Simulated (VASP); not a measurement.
# HgTe (P3m1) in VASP: notebook

The runs below take HgTe through single point, relaxation of cell and atoms, with PBE.

Everything below comes from runs of VASP 6.6.1. Logs are shortened: lines on timing, memory, paths and dates and some standing lists are left out, and cuts for length are marked.

## (1) The cell of the first run

Symmetry: P3m1, No. 156, trigonal system. Conventional cell: a = 4.700 Å, b = 4.700 Å, c = 19.231 Å, α = 90.00°, β = 90.00°, γ = 120.00°. Within 3.8 Å of Hg (site symmetry 3m) lie 4 Te at 2.88 to 2.89 Å. Within 3.8 Å of Hg (site symmetry 3m) lie 4 Te at 2.88 to 2.89 Å. Within 3.8 Å of Hg (site symmetry 3m) lie 4 Te at 2.88 Å. Within 3.8 Å of Hg (site symmetry 3m) lie 4 Te at 2.88 Å. Hg (site symmetry 3m) has 4 Te at 2.88 Å within 3.8 Å. Within 3.8 Å of Te (site symmetry 3m) lie 4 Hg at 2.88 to 2.89 Å. Te (site symmetry 3m) has 4 Hg at 2.88 to 2.89 Å within 3.8 Å. Te (site symmetry 3m) has 4 Hg at 2.88 Å within 3.8 Å.

## (2) Single point, PBE

File INCAR:

```
PREC = Accurate ; ENCUT = 520
EDIFF = 1E-6 ; ISMEAR = 0
SIGMA = 0.1 ; LREAL = F
LASPH = T ; NELM = 100
ALGO = Normal ; ISIF = 2
LWAVE = F ; LCHARG = F
GGA = PE ; NBANDS = 56
```

File KPOINTS:

```
Automatic mesh
0
Gamma
  12 12 3
```

File POSCAR:

```
HgTe
1.0
    4.7002098762      0.0000000000      0.0000000000
   -2.3501049381      4.0705011559      0.0000000000
    0.0000000000      0.0000000000     19.2310393260
Hg Te
5 5
Direct
    0.0000000000      0.0000000000     -0.0004331597
    0.3333333333      0.6666666667      0.2001141398
    0.0000000000      0.0000000000      0.4004463610
    0.6666666667      0.3333333333      0.6000545699
    0.3333333333      0.6666666667      0.7997738194
    0.0000000000      0.0000000000      0.1499979481
    0.3333333333      0.6666666667      0.3504576488
    0.0000000000      0.0000000000      0.5501552463
    0.6666666667      0.3333333333      0.7498697494
    0.3333333333      0.6666666667      0.9495636769
```

Potentials or basis: VASP PAW PBE potentials, release 64 (Hg, Te).

Started as:

```console
cat potpaw_PBE.64/Hg/POTCAR potpaw_PBE.64/Te/POTCAR > POTCAR
mpirun -np 1 vasp_std > vasp.out
```

OUTCAR:

```text
PREC = Accurate
   ENCUT = 520
   EDIFF = 1E-6
   ISMEAR = 0
   LREAL = F
   LASPH = T
   NELM = 100
   ISIF = 2
   GGA = PE

 ion  position               nearest neighbor table
   1  0.000  0.000  1.000-  10 2.88  10 2.88  10 2.88   6 2.89
   2  0.333  0.667  0.200-   6 2.88   6 2.88   6 2.88   7 2.89
   3  0.000  0.000  0.400-   7 2.88   7 2.88   7 2.88   8 2.88
   4  0.667  0.333  0.600-   8 2.88   8 2.88   8 2.88   9 2.88
   5  0.333  0.667  0.800-   9 2.88   9 2.88   9 2.88  10 2.88
   6  0.000  0.000  0.150-   2 2.88   2 2.88   2 2.88   1 2.89
   7  0.333  0.667  0.350-   3 2.88   3 2.88   3 2.88   2 2.89
   8  0.000  0.000  0.550-   4 2.88   4 2.88   4 2.88   3 2.88
   9  0.667  0.333  0.750-   5 2.88   5 2.88   5 2.88   4 2.88
  10  0.333  0.667  0.950-   1 2.88   1 2.88   1 2.88   5 2.88

  LATTYP: Found a hexagonal cell.
 ALAT       =     4.7002098762
 C/A-ratio  =     4.0915277897

  Lattice vectors:

 A1 = (   4.7002098762,   0.0000000000,   0.0000000000)
 A2 = (  -2.3501049381,   4.0705011559,   0.0000000000)
 A3 = (   0.0000000000,   0.0000000000,  19.2310393260)

Analysis of symmetry for initial positions (statically):
=====================================================================
 Subroutine PRICEL returns:
 Original cell was already a primitive cell.

 Routine SETGRP: Setting up the symmetry group for a
 hexagonal supercell.

 Subroutine GETGRP returns: Found  6 space group operations
 (whereof  6 operations were pure point group operations)
 out of a pool of 24 trial point group operations.

The static configuration has the point symmetry C_3v.

Analysis of symmetry for dynamics (positions and initial velocities):
=====================================================================
 Subroutine PRICEL returns:
 Original cell was already a primitive cell.

 Routine SETGRP: Setting up the symmetry group for a
 hexagonal supercell.

 Subroutine GETGRP returns: Found  6 space group operations
 (whereof  6 operations were pure point group operations)
 out of a pool of 24 trial point group operations.

The dynamic configuration has the point symmetry C_3v.

 Subroutine INISYM returns: Found  6 space group operations
 (whereof  6 operations are pure point group operations),
 and found     1 'primitive' translations

----------------------------------------------------------------------------------------

                                     Primitive cell

  volume of cell :     367.9323

  direct lattice vectors                    reciprocal lattice vectors
     4.700209876  0.000000000  0.000000000     0.212756457  0.122834998  0.000000000
    -2.350104938  4.070501156  0.000000000     0.000000000  0.245669995  0.000000000
     0.000000000  0.000000000 19.231039326     0.000000000  0.000000000  0.051999270

  length of vectors
     4.700209876  4.700209876 19.231039326     0.245669995  0.245669995  0.051999270

  position of ions in fractional coordinates (direct lattice)
     0.000000000  0.000000000  0.999566840
     0.333333333  0.666666667  0.200114140
     0.000000000  0.000000000  0.400446361
     0.666666667  0.333333333  0.600054570
     0.333333333  0.666666667  0.799773819
     0.000000000  0.000000000  0.149997948
     0.333333333  0.666666667  0.350457649
     0.000000000  0.000000000  0.550155246
     0.666666667  0.333333333  0.749869749
     0.333333333  0.666666667  0.949563677

  ion indices of the primitive-cell ions
   primitive index   ion index
                 1           1
                 2           2
                 3           3
                 4           4
                 5           5
                 6           6
                 7           7
                 8           8
                 9           9
                10          10

----------------------------------------------------------------------------------------

 KPOINTS: Automatic mesh

Automatic generation of k-mesh.
 Grid dimensions read from file:
 generate k-points for:   12   12    3

 Generating k-lattice:

  Cartesian coordinates                     Fractional coordinates (reciprocal lattice)
     0.017729705  0.010236250  0.000000000     0.083333333 -0.000000000  0.000000000
     0.000000000  0.020472500  0.000000000     0.000000000  0.083333333  0.000000000
     0.000000000  0.000000000  0.017333090     0.000000000  0.000000000  0.333333333

  Length of vectors
     0.020472500  0.020472500  0.017333090

  Shift w.r.t. Gamma in fractional coordinates (k-lattice)
     0.000000000  0.000000000  0.000000000

 Subroutine IBZKPT returns following result:
 ===========================================

 Found     50 irreducible k-points:

 Following reciprocal coordinates:
            Coordinates               Weight
  0.000000  0.000000  0.000000      1.000000
  0.083333  0.000000  0.000000      6.000000
  0.166667  0.000000  0.000000      6.000000
  0.250000  0.000000  0.000000      6.000000
  0.333333  0.000000  0.000000      6.000000
  0.416667 -0.000000  0.000000      6.000000
[... 16 lines left out ...]
  0.166667  0.000000  0.333333      6.000000
  0.000000  0.166667  0.333333      6.000000
 [... further k-points ...]
   k-points           NKPTS =     50   k-points in BZ     NKDIM =     50   number of bands    NBANDS=     56
   number of dos      NEDOS =    301   number of ions     NIONS =     10
   total plane-waves  NPLWV = 186624
   dimension x,y,z NGX =    36 NGY =   36 NGZ =  144
   dimension x,y,z NGXF=    72 NGYF=   72 NGZF=  288
   ions per type =               5   5
   NGX,Y,Z   is equivalent  to a cutoff of  12.73, 12.73, 12.45 a.u.
   NGXF,Y,Z  is equivalent  to a cutoff of  25.47, 25.47, 24.90 a.u.
 SYSTEM =  unknown system
   PREC   = accura    normal or accurate (medium, high low for compatibility)
   ISTART =      0    job   : 0-new  1-cont  2-samecut
   ICHARG =      2    charge: 1-file 2-atom 10-const
   ISPIN  =      1    spin polarized calculation?
   LNONCOLLINEAR =      F non collinear calculations
   LSORBIT =      F    spin-orbit coupling
   LASPH  =      T    aspherical Exc in radial PAW
   ENCUT  =  520.0 eV  38.22 Ry    6.18 a.u.   8.74  8.74 35.76*2*pi/ulx,y,z
   NELM   =    100;   NELMIN=  2; NELMDL= -5     # of ELM steps
   EDIFF  = 0.1E-05   stopping-criterion for ELM
   LREAL  =      F    real-space projection
   EDIFFG = 0.1E-04   stopping-criterion for IOM
   NSW    =      0    number of steps for IOM
   IBRION =     -1    ionic relax: 0-MD 1-quasi-New 2-CG
   NFREE  =      0    steps in history (QN), initial steepest desc. (CG)
   ISIF   =      2    stress and relaxation
   ISYM   =      2    0-nonsym 1-usesym 2-fastsym
   POTIM  = 0.5000    time-step for ionic-motion
   TEBEG  =    0.0;   TEEND  =   0.0 temperature during run
   PSTRESS=    0.0 pullay stress
   NELECT =      90.0000    total number of electrons
   NUPDOWN=      -1.0000    fix difference up-down
   EMIN   =  10.00;   EMAX   =-10.00  energy-range for DOS
   EFERMI =   0.00;   METHOD = LEGACY
   ISMEAR =     0;   SIGMA  =   0.10  broadening in eV -4-tet -1-fermi 0-gaus
   EFERMI_NEDOS =   21; number of points for ismear=-14 and -15
   IALGO  =     38    algorithm
   IMIX   =      4    mixing-type and parameters
     AMIX     =   0.40;   BMIX     =  1.00
     AMIX_MAG =   1.60;   BMIX_MAG =  1.00
  volume/ion in A,a.u.               =      36.79       248.29
  Fermi-wavevector in a.u.,A,eV,Ry     =   1.023842  1.934781 14.262347  1.048253
  Thomas-Fermi vector in A             =   2.157597
   LORBIT       =      0    0 simple, 1 ext, 2 COOP (PROOUT), +10 PAW based schemes
   GGA     = PE    functional components
   LHFCALC =     F    Hartree Fock is set to
   AEXX    =    0.0000 exact exchange contribution
   IVDW    =     0    specifies the selected vdW correction
   LEPSILON=     F    determine dielectric tensor
   LRPA    =     F    only Hartree local field effects (RPA)
 non-spin polarized calculation
 Gauss-broadening in eV      SIGMA  =   0.10
  energy-cutoff  :      520.00
  volume of cell :      367.93
 maximum number of plane-waves:      9939
 NGX is ok and might be reduce to    36
   NGX = 17   NGY = 17   NGZ = 71

 number of electron      89.9999997 magnetization

 Free energy of the ion-electron system (eV)
  ---------------------------------------------------
  ext. energy  EPLUGINS =         0.00000000
  ---------------------------------------------------
  free energy    TOTEN  =       -18.22480486 eV

  energy without entropy =      -18.22413565  energy(sigma->0) =      -18.22447026

 E-fermi :   2.3044     XC(G=0):  -8.3534

 val. band max:        2.2347192981   @ k =   0.0000   0.0000   0.0000
 cond. band min:       2.4936615513   @ k =   0.0000   0.0000   0.3333
 fundamental gap:      0.2589422532
 Fermi energy:         2.3044025722

 k-point     1 :       0.0000    0.0000    0.0000
  band No.  band energies     occupation
      1      -9.1805      2.00000
      2      -9.0279      2.00000
      3      -9.0236      2.00000
      4      -8.7634      2.00000
      5      -8.7533      2.00000
      6      -4.6573      2.00000
[... 48 lines left out ...]
     55       6.7047      0.00000
     56       6.9663      0.00000

 k-point     2 :       0.0833    0.0000    0.0000
  band No.  band energies     occupation
      1      -9.1546      2.00000
      2      -9.0054      2.00000
      3      -9.0011      2.00000
      4      -8.7479      2.00000
      5      -8.7378      2.00000
      6      -4.6507      2.00000
[... 48 lines left out ...]
     55       6.7503      0.00000
     56       6.9875      0.00000

 k-point     3 :       0.1667    0.0000    0.0000
  band No.  band energies     occupation
      1      -9.0811      2.00000
      2      -8.9431      2.00000
      3      -8.9378      2.00000
      4      -8.7063      2.00000
      5      -8.6959      2.00000
      6      -4.6325      2.00000
[... 1172 lines left out ...]
 k-point    23 :       0.1667    0.0000    0.3333
  band No.  band energies     occupation
      1      -9.0648      2.00000
      2      -9.0126      2.00000
      3      -8.8556      2.00000
      4      -8.7673      2.00000
      5      -8.6637      2.00000
      6      -4.6279      2.00000
[... 48 lines left out ...]
     55       6.9150      0.00000
     56       6.9457      0.00000

 k-point    24 :       0.0000    0.1667    0.3333
  band No.  band energies     occupation
      1      -9.0636      2.00000
      2      -9.0150      2.00000
      3      -8.8520      2.00000
      4      -8.7706      2.00000
      5      -8.6629      2.00000
      6      -4.6299      2.00000
[... 48 lines left out ...]
     55       6.9855      0.00000
     56       7.0010      0.00000

 [... further k-points ...]
[... 5 lines left out ...]
  --------------------------------------------------------------------------------------
  -------------------------------------------------------------------------------------
  Total        0.1147909      0.1147909      0.0842066      0.0000000     -0.0000000      0.0000000
  in kB        0.4998619      0.4998619      0.3666816      0.0000000     -0.0000000      0.0000000
  external PRESSURE =       0.4554684 kB  Pullay stress =       0.0000000 kB

 VOLUME and BASIS-vectors are now :
 -----------------------------------------------------------------------------
  energy-cutoff  :      520.00
  volume of cell :      367.93
      direct lattice vectors                 reciprocal lattice vectors
     4.700209876  0.000000000  0.000000000     0.212756457  0.122834998  0.000000000
    -2.350104938  4.070501156  0.000000000     0.000000000  0.245669995  0.000000000
     0.000000000  0.000000000 19.231039326     0.000000000  0.000000000  0.051999270

 POSITION                                       TOTAL-FORCE (eV/Angst)
 -----------------------------------------------------------------------------------
      0.00000      0.00000     19.22271         0.000000      0.000000      0.003704
     -0.00000      2.71367      3.84840        -0.000000      0.000000      0.003825
      0.00000      0.00000      7.70100         0.000000     -0.000000      0.002747
      2.35010      1.35683     11.53967         0.000000     -0.000000      0.003221
     -0.00000      2.71367     15.38048        -0.000000     -0.000000      0.002262
      0.00000      0.00000      2.88462         0.000000      0.000000     -0.004289
     -0.00000      2.71367      6.73966        -0.000000     -0.000000     -0.003139
      0.00000      0.00000     10.58006         0.000000      0.000000     -0.002470
      2.35010      1.35683     14.42077         0.000000      0.000000     -0.002692
     -0.00000      2.71367     18.26110         0.000000     -0.000000     -0.003170
 -----------------------------------------------------------------------------------
    total drift:                                0.000000     -0.000000     -0.000853

  FREE ENERGIE OF THE ION-ELECTRON SYSTEM (eV)
  ---------------------------------------------------
  free  energy   TOTEN  =       -18.2248048632 eV

  energy  without entropy=      -18.2241356484  energy(sigma->0) =      -18.22447026
```

Wall time 10 min (1 thread of Intel Xeon 6975P-C (Granite Rapids), shared host); peak memory 0.95 GiB.

Results:

| Quantity | Value |
| --- | --- |
| Free energy | -18.2248 eV |
| Pressure | 0.0 GPa |
| Largest force | 0.004 eV/Å |
| Band gap on the k mesh | zero (filled and empty bands touch) |

Forces in eV/Å, atoms in the order of the input:
```
Hg   0.000  0.000  0.004
Hg   0.000  0.000  0.004
Hg   0.000  0.000  0.003
Hg   0.000  0.000  0.003
Hg   0.000  0.000  0.002
Te   0.000  0.000 -0.004
Te   0.000  0.000 -0.003
Te   0.000  0.000 -0.002
Te   0.000  0.000 -0.003
Te   0.000  0.000 -0.003
```

Levels at points of the mesh, in eV from the Fermi level:
| k point | band 43 | band 44 | band 45 | band 46 | band 47 | band 48 |
| --- | --- | --- | --- | --- | --- | --- |
| (0.00, 0.00, 0.00) | -0.39 | -0.10 | -0.07 | -0.07 | 0.58 | 0.67 |
| (0.50, 0.00, 0.00) | -1.09 | -1.03 | -1.02 | 0.88 | 1.40 | 1.73 |

Caveat: spin-orbit coupling is left out, which moves the levels of the heavy elements.

## (3) Relaxation of cell and atoms, PBE

File INCAR:

```
  PREC = Accurate
  ENCUT = 500
  EDIFF = 1E-7
  ISMEAR = 0
  SIGMA = 0.1
  LREAL = False
  LASPH = True
  NELM = 120
  ALGO = Normal
  ISIF = 3
  LWAVE = False
  LCHARG = False
  GGA = PE
  IBRION = 2
  NSW = 65
  EDIFFG = -0.01
  GGA_COMPAT = False
  NELMIN = 4
  LUSENCCL = False
```

KPOINTS is that of step 2.

File POSCAR:

```
HgTe
1.0
    4.6984519703      0.0000000000      0.0000000000
   -2.3492259851      4.0689787647      0.0000000000
    0.0000000000      0.0000000000     19.2821893295
Hg Te
5 5
Direct
    0.0000000000      0.0000000000      0.0000000000
    0.3333333333      0.6666666667      0.2000000000
    0.0000000000      0.0000000000      0.4000000000
    0.6666666667      0.3333333333      0.6000000000
    0.3333333333      0.6666666667      0.8000000000
    0.0000000000      0.0000000000      0.1500000000
    0.3333333333      0.6666666667      0.3500000000
    0.0000000000      0.0000000000      0.5500000000
    0.6666666667      0.3333333333      0.7500000000
    0.3333333333      0.6666666667      0.9500000000
```

Potentials or basis: VASP PAW PBE potentials, release 64 (Hg, Te).

Started as:

```console
cat potpaw_PBE.64/Hg/POTCAR potpaw_PBE.64/Te/POTCAR > POTCAR
mpirun -np 1 vasp_std > vasp.out
```

Run time: 17 min. Hardware: 1 × NVIDIA H100 80GB with 1 thread of AMD EPYC 7R13 (Zen 3), shared host; peak memory 1.9 GiB.

Results (log left out):

| Item | Value |
| --- | --- |
| Free energy | -18.2250 eV |
| Energy gained by relaxing | 0.1 meV/atom |
| Ionic steps | 5 |
| Pressure after relaxing | 0.0 GPa |
| Largest force after relaxing | 0.010 eV/Å |
| Band gap on the k mesh | zero (filled and empty bands touch) |

Forces in eV/Å, atoms in the order of the input:
```
Hg   0.000  0.000 -0.005
Hg   0.000  0.000  0.008
Hg   0.000  0.000  0.004
Hg   0.000  0.000 -0.003
Hg   0.000  0.000 -0.009
Te   0.000  0.000 -0.007
Te   0.000  0.000  0.004
Te   0.000  0.000  0.010
Te   0.000  0.000  0.000
Te   0.000  0.000 -0.003
```

Step by step:
| step | energy change (eV) | largest force (eV/Å) | pressure (GPa) | volume (Å³) |
| --- | --- | --- | --- | --- |
| 1 | 0.0000 | 0.0364 | -0.01 | 368.63 |
| 2 | -0.0005 | 0.0193 | 0.00 | 368.47 |
| 3 | -0.0006 | 0.0194 | 0.01 | 368.39 |
| 4 | -0.0007 | 0.0141 | 0.00 | 368.48 |
| 5 | -0.0007 | 0.0097 | -0.02 | 368.64 |

Final structure:
```
Hg Te
1.0
     4.70301    0.00000    0.00000
    -2.35151    4.07293    0.00000
     0.00000    0.00000   19.24526
Hg Te
5 5
Cartesian
  2.3515 4.0729 19.2417
  0.0000 2.7153 3.8485
  0.0000 0.0000 7.7023
  2.3515 1.3576 11.5489
  0.0000 2.7153 15.3977
  0.0000 0.0000 2.8882
  0.0000 2.7153 6.7399
  0.0000 0.0000 10.5827
  2.3515 1.3576 14.4321
  0.0000 2.7153 18.2783
```

Levels at points of the mesh, in eV from the Fermi level:
```csv
k point,band 43,band 44,band 45,band 46,band 47,band 48
"(0.00, 0.00, 0.00)",-0.39,-0.10,-0.07,-0.07,0.57,0.68
"(0.50, 0.00, 0.00)",-1.09,-1.03,-1.01,0.88,1.39,1.73
```

Caveat: spin-orbit coupling is left out, which moves the levels of the heavy elements.
